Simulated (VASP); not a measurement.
# NaAl2O3 (Cmc2_1) in VASP: single point with PBE

Aim: the single point of NaAl2O3 with PBE.

Everything below comes from runs of VASP 6.6.1. Logs are shortened: lines on timing, memory, paths and dates and some standing lists are left out, and cuts for length are marked.

## Step 1: The cell of the first run

The structure is orthorhombic, space group Cmc2_1 (No. 36). The conventional cell has a = 9.980 Å, b = 5.815 Å, c = 5.241 Å, α = 90.00°, β = 90.00°, γ = 90.00°. Within 3.5 Å of Na (site symmetry m) lie 10 O at 2.49 to 3.46 Å and 2 Na at 3.23 Å and 10 Al at 3.25 to 3.40 Å. Within 2.4 Å of Al (site symmetry 1) lie 4 O at 1.78 to 1.88 Å. O (site symmetry 1) has 3 Al at 1.88 Å and 1 Na at 2.54 Å within 2.6 Å. O (site symmetry m) has 2 Al at 1.78 Å and 2 Na at 2.49 to 2.57 Å within 2.6 Å.

## Step 2: Single point, PBE

Contents of INCAR:

```
SYSTEM = NaAl2O3
PREC = Accurate
ENCUT = 600
EDIFF = 1E-6
ISMEAR = 0
SIGMA = 0.2
LREAL = .False.
LASPH = .True.
NELM = 120
ALGO = Normal
ISIF = 2
LWAVE = .False.
LCHARG = .False.
GGA = PE
NBANDS = 43
GGA_COMPAT = .False.
```

Contents of KPOINTS:

```
regular mesh
0
Gamma
  3 3 3
  0 0 0
```

Contents of POSCAR:

```
NaAl2O3
1.0
    4.9899122443     -2.9075953237      0.0000000000
    4.9899122443      2.9075953237      0.0000000000
    0.0000000000      0.0000000000      5.2405989845
Na Al O
2 4 6
Direct
    0.8378211942      0.1621788058      0.9878901934
    0.1621788058      0.8378211942      0.4878901934
    0.1706594976      0.4858110309      0.0014359740
    0.4858110309      0.1706594976      0.5014359740
    0.5141889691      0.8293405024      0.0014359740
    0.8293405024      0.5141889691      0.5014359740
    0.8393805494      0.5827115757      0.8513757016
    0.4172884243      0.1606194506      0.8513757016
    0.2657735249      0.7342264751      0.9648864555
    0.5827115757      0.8393805494      0.3513757016
    0.1606194506      0.4172884243      0.3513757016
    0.7342264751      0.2657735249      0.4648864555
```

Potentials or basis: VASP PAW PBE potentials, release 64 (Na_pv, Al, O).

Run with:

```bash
$ cat potpaw_PBE.64/Na_pv/POTCAR potpaw_PBE.64/Al/POTCAR potpaw_PBE.64/O/POTCAR > POTCAR
$ mpirun -np 1 vasp_std > vasp.out
```

OUTCAR:

```text
SYSTEM = NaAl2O3
   PREC = Accurate
   ENCUT = 600
   EDIFF = 1E-6
   ISMEAR = 0
   LREAL = .False.
   LASPH = .True.
   NELM = 120
   ISIF = 2
   GGA = PE

 ion  position               nearest neighbor table
   1  0.838  0.162  0.988-
   2  0.162  0.838  0.488-
   3  0.171  0.486  0.001-   9 1.78   7 1.88   8 1.88  11 1.88   4 3.20   4 3.20   6 3.23   6 3.23
                             5 3.30   5 3.30
   4  0.486  0.171  0.501-  12 1.78  10 1.88  11 1.88   8 1.88   3 3.20   3 3.20   5 3.23   5 3.23
                             6 3.30   6 3.30
   5  0.514  0.829  0.001-   9 1.78   8 1.88   7 1.88  10 1.88   6 3.20   6 3.20   4 3.23   4 3.23
                             3 3.30   3 3.30
   6  0.829  0.514  0.501-  12 1.78  11 1.88  10 1.88   7 1.88   5 3.20   5 3.20   3 3.23   3 3.23
                             4 3.30   4 3.30
   7  0.839  0.583  0.851-   3 1.88   5 1.88   6 1.88
   8  0.417  0.161  0.851-   5 1.88   3 1.88   4 1.88
   9  0.266  0.734  0.965-   3 1.78   5 1.78
  10  0.583  0.839  0.351-   4 1.88   6 1.88   5 1.88
  11  0.161  0.417  0.351-   6 1.88   4 1.88   3 1.88
  12  0.734  0.266  0.465-   4 1.78   6 1.78

  LATTYP: Found a base centered orthorhombic cell.
 ALAT       =     5.8151906474
 B/A-ratio  =     1.7161646270
 C/A-ratio  =     0.9011912596

  Lattice vectors:

 A1 = (  -4.9899122443,  -2.9075953237,   0.0000000000)
 A2 = (   4.9899122443,  -2.9075953237,   0.0000000000)
 A3 = (   0.0000000000,   0.0000000000,   5.2405989845)

Analysis of symmetry for initial positions (statically):
=====================================================================
 Subroutine PRICEL returns:
 Original cell was already a primitive cell.

 Routine SETGRP: Setting up the symmetry group for a
 base centered orthorhombic supercell.

 Subroutine GETGRP returns: Found  4 space group operations
 (whereof  2 operations were pure point group operations)
 out of a pool of  8 trial point group operations.

The static configuration has the point symmetry C_1h.
 The point group associated with its full space group is C_2v.

Analysis of symmetry for dynamics (positions and initial velocities):
=====================================================================
 Subroutine PRICEL returns:
 Original cell was already a primitive cell.

 Routine SETGRP: Setting up the symmetry group for a
 base centered orthorhombic supercell.

 Subroutine GETGRP returns: Found  4 space group operations
 (whereof  2 operations were pure point group operations)
 out of a pool of  8 trial point group operations.

The dynamic configuration has the point symmetry C_1h.
 The point group associated with its full space group is C_2v.

 Subroutine INISYM returns: Found  4 space group operations
 (whereof  2 operations are pure point group operations),
 and found     1 'primitive' translations

----------------------------------------------------------------------------------------

                                     Primitive cell

  volume of cell :     152.0680

  direct lattice vectors                    reciprocal lattice vectors
     4.989912244 -2.907595324  0.000000000     0.100202163 -0.171963408  0.000000000
     4.989912244  2.907595324  0.000000000     0.100202163  0.171963408  0.000000000
     0.000000000  0.000000000  5.240598985     0.000000000  0.000000000  0.190817882

  length of vectors
     5.775234608  5.775234608  5.240598985     0.199027353  0.199027353  0.190817882

  position of ions in fractional coordinates (direct lattice)
     0.837821194  0.162178806  0.987890193
     0.162178806  0.837821194  0.487890193
     0.170659498  0.485811031  0.001435974
     0.485811031  0.170659498  0.501435974
     0.514188969  0.829340502  0.001435974
     0.829340502  0.514188969  0.501435974
     0.839380549  0.582711576  0.851375702
     0.417288424  0.160619451  0.851375702
     0.265773525  0.734226475  0.964886456
     0.582711576  0.839380549  0.351375702
     0.160619451  0.417288424  0.351375702
     0.734226475  0.265773525  0.464886456

  ion indices of the primitive-cell ions
   primitive index   ion index
                 1           1
                 2           2
                 3           3
                 4           4
                 5           5
                 6           6
                 7           7
                 8           8
                 9           9
                10          10
                11          11
                12          12

----------------------------------------------------------------------------------------

 KPOINTS: regular mesh

Automatic generation of k-mesh.
 Grid dimensions read from file:
 generate k-points for:    3    3    3

 Generating k-lattice:

  Cartesian coordinates                     Fractional coordinates (reciprocal lattice)
     0.033400721 -0.057321136  0.000000000     0.333333333 -0.000000000  0.000000000
     0.033400721  0.057321136  0.000000000    -0.000000000  0.333333333  0.000000000
     0.000000000  0.000000000  0.063605961     0.000000000  0.000000000  0.333333333

  Length of vectors
     0.066342451  0.066342451  0.063605961

  Shift w.r.t. Gamma in fractional coordinates (k-lattice)
     0.000000000  0.000000000  0.000000000

 Subroutine IBZKPT returns following result:
 ===========================================

 Found      8 irreducible k-points:

 Following reciprocal coordinates:
            Coordinates               Weight
  0.000000  0.000000  0.000000      1.000000
  0.333333 -0.000000  0.000000      4.000000
  0.333333  0.333333  0.000000      2.000000
 -0.333333  0.333333  0.000000      2.000000
  0.000000  0.000000  0.333333      2.000000
  0.333333 -0.000000  0.333333      8.000000
  0.333333  0.333333  0.333333      4.000000
 -0.333333  0.333333  0.333333      4.000000
   k-points           NKPTS =      8   k-points in BZ     NKDIM =      8   number of bands    NBANDS=     43
   number of dos      NEDOS =    301   number of ions     NIONS =     12
   total plane-waves  NPLWV =  96768
   dimension x,y,z NGX =    48 NGY =   48 NGZ =   42
   dimension x,y,z NGXF=    96 NGYF=   96 NGZF=   84
   ions per type =               2   4   6
   NGX,Y,Z   is equivalent  to a cutoff of  13.82, 13.82, 13.32 a.u.
   NGXF,Y,Z  is equivalent  to a cutoff of  27.63, 27.63, 26.65 a.u.
 SYSTEM =  NaAl2O3
   PREC   = accura    normal or accurate (medium, high low for compatibility)
   ISTART =      0    job   : 0-new  1-cont  2-samecut
   ICHARG =      2    charge: 1-file 2-atom 10-const
   ISPIN  =      1    spin polarized calculation?
   LNONCOLLINEAR =      F non collinear calculations
   LSORBIT =      F    spin-orbit coupling
   LASPH  =      T    aspherical Exc in radial PAW
   ENCUT  =  600.0 eV  44.10 Ry    6.64 a.u.  11.53 11.53 10.47*2*pi/ulx,y,z
   NELM   =    120;   NELMIN=  2; NELMDL= -5     # of ELM steps
   EDIFF  = 0.1E-05   stopping-criterion for ELM
   LREAL  =      F    real-space projection
   EDIFFG = 0.1E-04   stopping-criterion for IOM
   NSW    =      0    number of steps for IOM
   IBRION =     -1    ionic relax: 0-MD 1-quasi-New 2-CG
   NFREE  =      0    steps in history (QN), initial steepest desc. (CG)
   ISIF   =      2    stress and relaxation
   ISYM   =      2    0-nonsym 1-usesym 2-fastsym
   POTIM  = 0.5000    time-step for ionic-motion
   TEBEG  =    0.0;   TEEND  =   0.0 temperature during run
   PSTRESS=    0.0 pullay stress
   NELECT =      62.0000    total number of electrons
   NUPDOWN=      -1.0000    fix difference up-down
   EMIN   =  10.00;   EMAX   =-10.00  energy-range for DOS
   EFERMI =   0.00;   METHOD = LEGACY
   ISMEAR =     0;   SIGMA  =   0.20  broadening in eV -4-tet -1-fermi 0-gaus
   EFERMI_NEDOS =   21; number of points for ismear=-14 and -15
   IALGO  =     38    algorithm
   IMIX   =      4    mixing-type and parameters
     AMIX     =   0.40;   BMIX     =  1.00
     AMIX_MAG =   1.60;   BMIX_MAG =  1.00
  volume/ion in A,a.u.               =      12.67        85.52
  Fermi-wavevector in a.u.,A,eV,Ry     =   1.213928  2.293991 20.049821  1.473620
  Thomas-Fermi vector in A             =   2.349364
   LORBIT       =      0    0 simple, 1 ext, 2 COOP (PROOUT), +10 PAW based schemes
   GGA     = PE    functional components
   LHFCALC =     F    Hartree Fock is set to
   AEXX    =    0.0000 exact exchange contribution
   IVDW    =     0    specifies the selected vdW correction
   LEPSILON=     F    determine dielectric tensor
   LRPA    =     F    only Hartree local field effects (RPA)
 non-spin polarized calculation
 Gauss-broadening in eV      SIGMA  =   0.20
  energy-cutoff  :      600.00
  volume of cell :      152.07
 maximum number of plane-waves:      5101
 NGX is ok and might be reduce to    48

 number of electron      62.0000004 magnetization

 Free energy of the ion-electron system (eV)
  ---------------------------------------------------
  ext. energy  EPLUGINS =         0.00000000
  ---------------------------------------------------
  free energy    TOTEN  =       -74.96172281 eV

  energy without entropy =      -74.93344938  energy(sigma->0) =      -74.94758609

 E-fermi :   7.8266     XC(G=0):  -9.7199

 val. band max:        7.7818309901   @ k =  -0.3333   0.3333   0.3333
 cond. band min:       8.0917934655   @ k =  -0.3333   0.3333   0.3333
 fundamental gap:      0.3099624754
 Fermi energy:         7.8265559170

 k-point     1 :       0.0000    0.0000    0.0000
  band No.  band energies     occupation
      1     -18.6926      2.00000
      2     -18.6915      2.00000
      3     -18.6833      2.00000
      4     -18.6709      2.00000
      5     -18.6527      2.00000
      6     -18.6413      2.00000
[... 35 lines left out ...]
     42      12.0517      0.00000
     43      12.2121      0.00000
[... 281 lines left out ...]
      3     -18.6868      2.00000
      4     -18.6868      2.00000
      5     -18.6448      2.00000
      6     -18.6390      2.00000
[... 35 lines left out ...]
     42      12.6294      0.00000
     43      12.7785      0.00000

------------------------ aborting loop because EDIFF is reached ----------------------------------------

  FORCE on cell =-STRESS in cart. coord.  units (eV):
  Direction    XX          YY          ZZ          XY          YZ          ZX
  --------------------------------------------------------------------------------------
  -------------------------------------------------------------------------------------
  Total        0.0335757     -0.1437150      0.2084918      0.0000000      0.0000000      0.0000000
  in kB        0.3537508     -1.5141706      2.1966544      0.0000000      0.0000000      0.0000000
  external PRESSURE =       0.3454115 kB  Pullay stress =       0.0000000 kB

 VOLUME and BASIS-vectors are now :
 -----------------------------------------------------------------------------
  energy-cutoff  :      600.00
  volume of cell :      152.07
      direct lattice vectors                 reciprocal lattice vectors
     4.989912244 -2.907595324  0.000000000     0.100202163 -0.171963408  0.000000000
     4.989912244  2.907595324  0.000000000     0.100202163  0.171963408  0.000000000
     0.000000000  0.000000000  5.240598985     0.000000000  0.000000000  0.190817882

 POSITION                                       TOTAL-FORCE (eV/Angst)
 -----------------------------------------------------------------------------------
      4.98991     -1.96449      5.17714         0.000000     -0.011926     -0.026220
      4.98991      1.96449      2.55684         0.000000      0.011926     -0.026220
      3.27573      0.91633      0.00753        -0.036935     -0.020553      0.025627
      3.27573     -0.91633      2.62782        -0.036935      0.020553      0.025627
      6.70409      0.91633      0.00753         0.036935     -0.020553      0.025627
      6.70409     -0.91633      2.62782         0.036935      0.020553      0.025627
      7.09611     -0.74629      4.46172         0.020490     -0.016918     -0.016277
      2.88371     -0.74629      4.46172        -0.020490     -0.016918     -0.016277
      4.98991      1.36207      5.05658         0.000000      0.048823      0.007520
      7.09611      0.74629      1.84142         0.020490      0.016918     -0.016277
      2.88371      0.74629      1.84142        -0.020490      0.016918     -0.016277
      4.98991     -1.36207      2.43628         0.000000     -0.048823      0.007520
 -----------------------------------------------------------------------------------
    total drift:                                0.000000     -0.000000     -0.001508

  FREE ENERGIE OF THE ION-ELECTRON SYSTEM (eV)
  ---------------------------------------------------
  free  energy   TOTEN  =       -74.9617228065 eV

  energy  without entropy=      -74.9334493753  energy(sigma->0) =      -74.94758609
```

It took 81 s on 1 thread of Intel Xeon 8481C, shared host; peak memory 0.31 GiB.

What came out:

| Property | Result |
| --- | --- |
| Free energy | -74.9617 eV |
| Pressure | 0.0 GPa |
| Largest force | 0.049 eV/Å |
| Band gap on the k mesh | zero (bands 31 and 32 overlap by 0.01 eV) |

Forces on the atoms (eV/Å):
```
Na   0.000 -0.012 -0.026
Na   0.000  0.012 -0.026
Al  -0.037 -0.021  0.026
Al  -0.037  0.021  0.026
Al   0.037 -0.021  0.026
Al   0.037  0.021  0.026
O    0.020 -0.017 -0.016
O   -0.020 -0.017 -0.016
O    0.000  0.049  0.008
O    0.020  0.017 -0.016
O   -0.020  0.017 -0.016
O    0.000 -0.049  0.008
```

Caveat: the k points lie up to 0.42 Å⁻¹ apart.

The gap in the log of VASP goes by the Fermi energy; the results here count the filled bands.